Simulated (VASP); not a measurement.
# P in VASP: notebook

The runs below take P through single point, with r2SCAN.

Program: VASP 6.6.1. These are calculated values, not measurements. Logs are shortened: lines on timing, memory, paths and dates and some standing lists are left out, and cuts for length are marked.

## 1. The cell of the first run

The cell holds a slab with vacuum, 4 atoms: a = 3.234 Å, b = 34.334 Å, c = 4.771 Å, α = 90.00°, β = 90.00°, γ = 90.00°.

## 2. Single point, r2SCAN (strain -0.015 along x and y, +0.030 along z)

POSCAR reads:

```
P
1.0
    3.2344718042      0.0000000000      0.0000000000
    0.0000000000     34.3341755251      0.0000000000
    0.0000000000      0.0000000000      4.7710472513
P
4
Direct
    0.0000000000      0.9702614300      0.5921507200
    0.0000000000      0.0297385700      0.4078492800
    0.5000000000      0.0297385700      0.0921507200
    0.5000000000      0.9702614300      0.9078492800
```

INCAR.step1 reads:

```
SYSTEM = P
PREC     = Accurate       ! precision mode
ENCUT    = 520            ! plane-wave cutoff, eV
ISMEAR   = 0              ! smearing method
SIGMA    = 0.05           ! smearing width, eV
LREAL    = .FALSE.        ! projectors in reciprocal space
LASPH    = .TRUE.         ! aspherical terms in the spheres
NELM     = 80             ! most SCF steps
NBANDS   = 18             ! bands
GGA      = PE             ! functional
ALGO     = Normal         ! electronic algorithm
EDIFF    = 1E-4           ! SCF threshold, eV
LWAVE    = .TRUE.         ! write WAVECAR
LCHARG   = .FALSE.        ! write CHGCAR
```

INCAR.step2 reads:

```
SYSTEM = P
PREC     = Accurate       ! precision mode
ENCUT    = 520            ! plane-wave cutoff, eV
EDIFF    = 1E-7           ! SCF threshold, eV
ISMEAR   = 0              ! smearing method
SIGMA    = 0.05           ! smearing width, eV
LREAL    = .FALSE.        ! projectors in reciprocal space
LASPH    = .TRUE.         ! aspherical terms in the spheres
NELM     = 80             ! most SCF steps
ALGO     = Normal         ! electronic algorithm
ISIF     = 2              ! what is computed and relaxed
LWAVE    = .FALSE.        ! write WAVECAR
LCHARG   = .FALSE.        ! write CHGCAR
METAGGA  = R2SCAN         ! meta-GGA
LMIXTAU  = .TRUE.       
NBANDS   = 18             ! bands
ISTART   = 1
```

KPOINTS reads:

```
regular mesh
0
G
  8 1 6
  0 0 0
```

Potentials or basis: VASP PAW PBE potentials, release 64 (P).

Started as:

```sh
$ cat potpaw_PBE.64/P/POTCAR > POTCAR
$ cp INCAR.step1 INCAR
$ mpirun -np 1 vasp_std > vasp.out
$ cp INCAR.step2 INCAR
$ mpirun -np 1 vasp_std > vasp.out
```

OUTCAR:

```text
SYSTEM = P
   PREC = Accurate
   ENCUT = 520
   EDIFF = 1E-7
   ISMEAR = 0
   LREAL = .FALSE.
   LASPH = .TRUE.
   NELM = 80
   ISIF = 2
   METAGGA = R2SCAN
   ISTART = 1

 ion  position               nearest neighbor table
   1  0.000  0.970  0.592-   4 2.21   4 2.21   2 2.22
   2  0.000  0.030  0.408-   3 2.21   3 2.21   1 2.22
   3  0.500  0.030  0.092-   2 2.21   2 2.21   4 2.22
   4  0.500  0.970  0.908-   1 2.21   1 2.21   3 2.22

  LATTYP: Found a simple orthorhombic cell.
 ALAT       =     3.2344718042
 B/A-ratio  =     1.4750622482
 C/A-ratio  =    10.6150795566

  Lattice vectors:

 A1 = (  -3.2344718042,   0.0000000000,   0.0000000000)
 A2 = (   0.0000000000,   0.0000000000,   4.7710472513)
 A3 = (   0.0000000000,  34.3341755251,   0.0000000000)

Analysis of symmetry for initial positions (statically):
=====================================================================
 Subroutine PRICEL returns:
 Original cell was already a primitive cell.

 Routine SETGRP: Setting up the symmetry group for a
 simple orthorhombic supercell.

 Subroutine GETGRP returns: Found  8 space group operations
 (whereof  4 operations were pure point group operations)
 out of a pool of  8 trial point group operations.

The static configuration has the point symmetry C_2h.
 The point group associated with its full space group is D_2h.

Analysis of symmetry for dynamics (positions and initial velocities):
=====================================================================
 Subroutine PRICEL returns:
 Original cell was already a primitive cell.

 Routine SETGRP: Setting up the symmetry group for a
 simple orthorhombic supercell.

 Subroutine GETGRP returns: Found  8 space group operations
 (whereof  4 operations were pure point group operations)
 out of a pool of  8 trial point group operations.

The dynamic configuration has the point symmetry C_2h.
 The point group associated with its full space group is D_2h.

 Subroutine INISYM returns: Found  8 space group operations
 (whereof  4 operations are pure point group operations),
 and found     1 'primitive' translations

----------------------------------------------------------------------------------------

                                     Primitive cell

  volume of cell :     529.8387

  direct lattice vectors                    reciprocal lattice vectors
     3.234471804  0.000000000  0.000000000     0.309169491  0.000000000  0.000000000
     0.000000000 34.334175525  0.000000000     0.000000000  0.029125499  0.000000000
     0.000000000  0.000000000  4.771047251     0.000000000  0.000000000  0.209597589

  length of vectors
     3.234471804 34.334175525  4.771047251     0.309169491  0.029125499  0.209597589

  position of ions in fractional coordinates (direct lattice)
     0.000000000  0.970261430  0.592150720
     0.000000000  0.029738570  0.407849280
     0.500000000  0.029738570  0.092150720
     0.500000000  0.970261430  0.907849280

  ion indices of the primitive-cell ions
   primitive index   ion index
                 1           1
                 2           2
                 3           3
                 4           4

----------------------------------------------------------------------------------------

 KPOINTS: regular mesh

Automatic generation of k-mesh.
 Grid dimensions read from file:
 generate k-points for:    8    1    6

 Generating k-lattice:

  Cartesian coordinates                     Fractional coordinates (reciprocal lattice)
     0.038646186  0.000000000  0.000000000     0.125000000  0.000000000  0.000000000
     0.000000000  0.029125499  0.000000000     0.000000000  1.000000000  0.000000000
     0.000000000  0.000000000  0.034932931     0.000000000  0.000000000  0.166666667

  Length of vectors
     0.038646186  0.029125499  0.034932931

  Shift w.r.t. Gamma in fractional coordinates (k-lattice)
     0.000000000  0.000000000  0.000000000

 Subroutine IBZKPT returns following result:
 ===========================================

 Found     20 irreducible k-points:

 Following reciprocal coordinates:
            Coordinates               Weight
  0.000000  0.000000  0.000000      1.000000
  0.125000  0.000000  0.000000      2.000000
  0.250000  0.000000  0.000000      2.000000
  0.375000  0.000000  0.000000      2.000000
  0.500000  0.000000  0.000000      1.000000
  0.000000  0.000000  0.166667      2.000000
[... 12 lines left out ...]
  0.375000  0.000000  0.500000      2.000000
  0.500000  0.000000  0.500000      1.000000
   k-points           NKPTS =     20   k-points in BZ     NKDIM =     20   number of bands    NBANDS=     18
   number of dos      NEDOS =    301   number of ions     NIONS =      4
   total plane-waves  NPLWV = 221184
   dimension x,y,z NGX =    24 NGY =  256 NGZ =   36
   dimension x,y,z NGXF=    48 NGYF=  512 NGZF=   72
   ions per type =               4
   NGX,Y,Z   is equivalent  to a cutoff of  12.34, 12.40, 12.54 a.u.
   NGXF,Y,Z  is equivalent  to a cutoff of  24.67, 24.79, 25.09 a.u.
 SYSTEM =  P
   PREC   = accura    normal or accurate (medium, high low for compatibility)
   ISTART =      1    job   : 0-new  1-cont  2-samecut
   ICHARG =      0    charge: 1-file 2-atom 10-const
   ISPIN  =      1    spin polarized calculation?
   LNONCOLLINEAR =      F non collinear calculations
   LSORBIT =      F    spin-orbit coupling
   LASPH  =      T    aspherical Exc in radial PAW
   ENCUT  =  520.0 eV  38.22 Ry    6.18 a.u.   6.01 63.84  8.87*2*pi/ulx,y,z
   NELM   =     80;   NELMIN=  2; NELMDL=  0     # of ELM steps
   EDIFF  = 0.1E-06   stopping-criterion for ELM
   LREAL  =      F    real-space projection
   EDIFFG = 0.1E-05   stopping-criterion for IOM
   NSW    =      0    number of steps for IOM
   IBRION =     -1    ionic relax: 0-MD 1-quasi-New 2-CG
   NFREE  =      0    steps in history (QN), initial steepest desc. (CG)
   ISIF   =      2    stress and relaxation
   ISYM   =      2    0-nonsym 1-usesym 2-fastsym
   POTIM  = 0.5000    time-step for ionic-motion
   TEBEG  =    0.0;   TEEND  =   0.0 temperature during run
   PSTRESS=    0.0 pullay stress
   NELECT =      20.0000    total number of electrons
   NUPDOWN=      -1.0000    fix difference up-down
   EMIN   =  10.00;   EMAX   =-10.00  energy-range for DOS
   EFERMI =   0.00;   METHOD = LEGACY
   ISMEAR =     0;   SIGMA  =   0.05  broadening in eV -4-tet -1-fermi 0-gaus
   EFERMI_NEDOS =   21; number of points for ismear=-14 and -15
   IALGO  =     38    algorithm
   IMIX   =      4    mixing-type and parameters
     AMIX     =   0.40;   BMIX     =  1.00
     AMIX_MAG =   1.60;   BMIX_MAG =  1.00
  volume/ion in A,a.u.               =     132.46       893.88
  Fermi-wavevector in a.u.,A,eV,Ry     =   0.549166  1.037773  4.103289  0.301583
  Thomas-Fermi vector in A             =   1.580177
   LORBIT       =      0    0 simple, 1 ext, 2 COOP (PROOUT), +10 PAW based schemes
   METAGGA = R2SCAN    functional components
   LHFCALC =     F    Hartree Fock is set to
   AEXX    =    0.0000 exact exchange contribution
   IVDW    =     0    specifies the selected vdW correction
   LEPSILON=     F    determine dielectric tensor
   LRPA    =     F    only Hartree local field effects (RPA)
 non-spin polarized calculation
 Gauss-broadening in eV      SIGMA  =   0.05
  energy-cutoff  :      520.00
  volume of cell :      529.84
 maximum number of plane-waves:     14372
   NGX = 13   NGY =127   NGZ = 17

 number of electron      19.9999998 magnetization

 Free energy of the ion-electron system (eV)
  ---------------------------------------------------
  ext. energy  EPLUGINS =         0.00000000
  ---------------------------------------------------
  free energy    TOTEN  =       -35.75373493 eV

  energy without entropy =      -35.75373493  energy(sigma->0) =      -35.75373493

 E-fermi :  -3.5112     XC(G=0):  -1.7319

 val. band max:       -3.7731361921   @ k =   0.0000   0.0000   0.0000
 cond. band min:      -2.3863498532   @ k =   0.0000   0.0000   0.0000
 fundamental gap:      1.3867863389
 Fermi energy:        -3.5111765889

 k-point     1 :       0.0000    0.0000    0.0000
  band No.  band energies     occupation
      1     -19.5277      2.00000
      2     -16.8787      2.00000
      3     -13.7035      2.00000
      4      -9.7252      2.00000
      5      -8.6262      2.00000
      6      -8.5003      2.00000
[... 10 lines left out ...]
     17       1.7228      0.00000
     18       1.8574      0.00000

 k-point     2 :       0.1250    0.0000    0.0000
  band No.  band energies     occupation
      1     -19.3248      2.00000
      2     -16.6648      2.00000
      3     -13.7350      2.00000
      4      -9.5821      2.00000
      5      -8.7182      2.00000
      6      -8.3232      2.00000
[... 10 lines left out ...]
     17       1.9324      0.00000
     18       1.9459      0.00000

 k-point     3 :       0.2500    0.0000    0.0000
  band No.  band energies     occupation
      1     -18.7234      2.00000
      2     -16.0260      2.00000
      3     -14.0690      2.00000
      4      -9.8164      2.00000
      5      -9.3868      2.00000
      6      -9.2133      2.00000
[... 10 lines left out ...]
     17       2.3962      0.00000
     18       2.6126      0.00000

 k-point     4 :       0.3750    0.0000    0.0000
  band No.  band energies     occupation
      1     -17.7505      2.00000
      2     -15.0927      2.00000
      3     -14.9723      2.00000
      4     -11.7393      2.00000
      5      -9.6780      2.00000
      6      -8.9117      2.00000
[... 291 lines left out ...]
      4     -12.4045      2.00000
      5      -9.2527      2.00000
      6      -9.2527      2.00000
[... 10 lines left out ...]
     17       3.3535      0.00000
     18       3.3535      0.00000

 k-point    19 :       0.3750    0.0000    0.5000
  band No.  band energies     occupation
      1     -16.7895      2.00000
      2     -16.7895      2.00000
      3     -13.2002      2.00000
      4     -13.2002      2.00000
      5      -9.5564      2.00000
      6      -9.5564      2.00000
[... 10 lines left out ...]
     17       3.4004      0.00000
     18       3.4004      0.00000

 k-point    20 :       0.5000    0.0000    0.5000
  band No.  band energies     occupation
      1     -16.1611      2.00000
      2     -16.1611      2.00000
      3     -13.9783      2.00000
      4     -13.9783      2.00000
      5      -8.9537      2.00000
      6      -8.9537      2.00000
[... 10 lines left out ...]
     17       3.4683      0.00000
     18       3.4683      0.00000

------------------------ aborting loop because EDIFF is reached ----------------------------------------

  FORCE on cell =-STRESS in cart. coord.  units (eV):
  Direction    XX          YY          ZZ          XY          YZ          ZX
  --------------------------------------------------------------------------------------
  -------------------------------------------------------------------------------------
  Total        0.9699920      0.7592920     -1.6108593      0.0000000      0.0000000      0.0000000
  in kB        2.9331551      2.2960202     -4.8710712      0.0000000      0.0000000      0.0000000
  external PRESSURE =       0.1193680 kB  Pullay stress =       0.0000000 kB

 VOLUME and BASIS-vectors are now :
 -----------------------------------------------------------------------------
  energy-cutoff  :      520.00
  volume of cell :      529.84
      direct lattice vectors                 reciprocal lattice vectors
     3.234471804  0.000000000  0.000000000     0.309169491  0.000000000  0.000000000
     0.000000000 34.334175525  0.000000000     0.000000000  0.029125499  0.000000000
     0.000000000  0.000000000  4.771047251     0.000000000  0.000000000  0.209597589

 POSITION                                       TOTAL-FORCE (eV/Angst)
 -----------------------------------------------------------------------------------
      0.00000     33.31313      2.82518         0.000000     -0.190479      0.437914
      0.00000      1.02105      1.94587        -0.000000      0.190479     -0.437914
      1.61724      1.02105      0.43966         0.000000      0.190479      0.437914
      1.61724     33.31313      4.33139        -0.000000     -0.190479     -0.437914
 -----------------------------------------------------------------------------------
    total drift:                               -0.000000      0.000000     -0.000000

  FREE ENERGIE OF THE ION-ELECTRON SYSTEM (eV)
  ---------------------------------------------------
  free  energy   TOTEN  =       -35.7537349292 eV

  energy  without entropy=      -35.7537349292  energy(sigma->0) =      -35.75373493
```

Run time: 10 min. Hardware: 1 thread of Intel Xeon 6975P-C (Granite Rapids), shared host; peak memory 0.61 GiB.

What came out:

| Item | Value |
| --- | --- |
| Free energy | -35.7537 eV |
| Largest force | 0.478 eV/Å |
| Band gap on the k mesh | 1.39 eV |

Forces on the atoms (eV/Å):
```
P    0.000 -0.190  0.438
P    0.000  0.190 -0.438
P    0.000  0.190  0.438
P    0.000 -0.190 -0.438
```

Levels at points of the mesh, in eV from the valence-band top:
| k point | band 6 | band 7 | band 8 | band 9 | band 10 | band 11 | band 12 | band 13 | band 14 | band 15 |
| --- | --- | --- | --- | --- | --- | --- | --- | --- | --- | --- |
| (0.00, 0.00, 0.00) | -4.73 | -3.16 | -1.58 | -1.47 | 0.00 | 1.39 | 2.35 | 3.42 | 3.55 | 5.02 |
| (0.50, 0.00, 0.00) | -5.43 | -2.82 | -2.82 | -1.86 | -1.86 | 1.45 | 1.45 | 2.58 | 2.58 | 4.47 |
| (0.00, 0.00, 0.50) | -2.89 | -2.36 | -2.36 | -1.61 | -1.61 | 2.85 | 2.85 | 4.23 | 4.23 | 4.29 |
| (0.50, 0.00, 0.50) | -5.18 | -4.52 | -4.52 | -0.91 | -0.91 | 2.79 | 2.79 | 3.71 | 3.71 | 5.38 |

Caveat: the cell differs from its parent crystal (strain -0.015 along x and y, +0.030 along z); there is no dipole correction, which matters where the two faces differ; the PAW data sets were made with another functional, which shifts forces and pressure a little.

[end of part 1 of 2]
